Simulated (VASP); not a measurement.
Here is a VASP 6.6.1 calculation.

File INCAR:

```
  PREC = Accurate
  ENCUT = 600
  EDIFF = 1E-6
  ISMEAR = -1
  SIGMA = 0.02
  LREAL = False
  LASPH = True
  NELM = 80
  ALGO = Normal
  ISIF = 3
  LWAVE = False
  LCHARG = False
  GGA = PE
  IBRION = 2
  NSW = 80
  EDIFFG = -0.005
```

KPOINTS

```
regular mesh
0
Gamma
  6 6 2
```

File POSCAR:

```
Sn5Ge
1.0
    4.4362980897      0.0000000000      0.0000000000
   -2.2181490449      3.8419468444      0.0000000000
    0.0000000000      0.0000000000     10.8666666667
Ge Sn
1 5
Direct
    0.0000000000      0.0000000000      0.0000000000
    0.6666666667      0.3333333333      0.6666666667
    0.3333333333      0.6666666667      0.3333333333
    0.6666666667      0.3333333333      0.9166666667
    0.3333333333      0.6666666667      0.5833333333
    0.0000000000      0.0000000000      0.2500000000
```

Potentials or basis: VASP PAW PBE potentials, release 64 (Ge_d, Sn_d).

Launch:

```bash
$ cat potpaw_PBE.64/Ge_d/POTCAR potpaw_PBE.64/Sn_d/POTCAR > POTCAR
$ mpirun -np 1 vasp_std > vasp.out
```

Problem. What does it give for the relaxed volume?

Solution. 34.58 Å³/atom.

Problem. Estimate the space group after relaxing (to 0.1 Å).

Solution. P3m1 (No. 156).

The path:
| step | energy change (eV) | largest force (eV/Å) | pressure (GPa) | volume (Å³) |
| --- | --- | --- | --- | --- |
| 1 | 0.0000 | 1.1566 | 6.15 | 185.21 |
| 2 | -0.4118 | 0.3749 | -1.69 | 218.82 |
| 3 | -0.4575 | 0.5122 | -0.28 | 209.54 |
| 4 | -0.4573 | 0.5227 | -0.14 | 209.03 |
| 5 | -0.4808 | 0.3651 | -0.06 | 208.26 |
| 6 | -0.5066 | 0.2822 | 0.28 | 206.14 |
| 7 | -0.5139 | 0.1506 | -0.12 | 208.28 |
| 8 | -0.5140 | 0.1398 | -0.17 | 208.47 |
| 9 | -0.5160 | 0.0161 | 0.02 | 207.33 |
| 10 | -0.5160 | 0.0228 | 0.01 | 207.40 |
| 11 | -0.5160 | 0.0204 | 0.02 | 207.38 |
| 12 | -0.5161 | 0.0260 | -0.01 | 207.48 |
| 13 | -0.5161 | 0.0253 | 0.01 | 207.48 |
| 14 | -0.5161 | 0.0251 | 0.01 | 207.48 |
| 15 | -0.5162 | 0.0138 | -0.03 | 207.60 |
| 16 | -0.5162 | 0.0132 | -0.03 | 207.62 |
| 17 | -0.5162 | 0.0097 | 0.04 | 207.39 |
| 18 | -0.5162 | 0.0047 | 0.01 | 207.47 |

Cost: the PBE cell relaxation behind this (6 atoms in its input) took 48 min on one MPI rank of Intel Xeon 8259CL. The host was shared, so the time is rough.
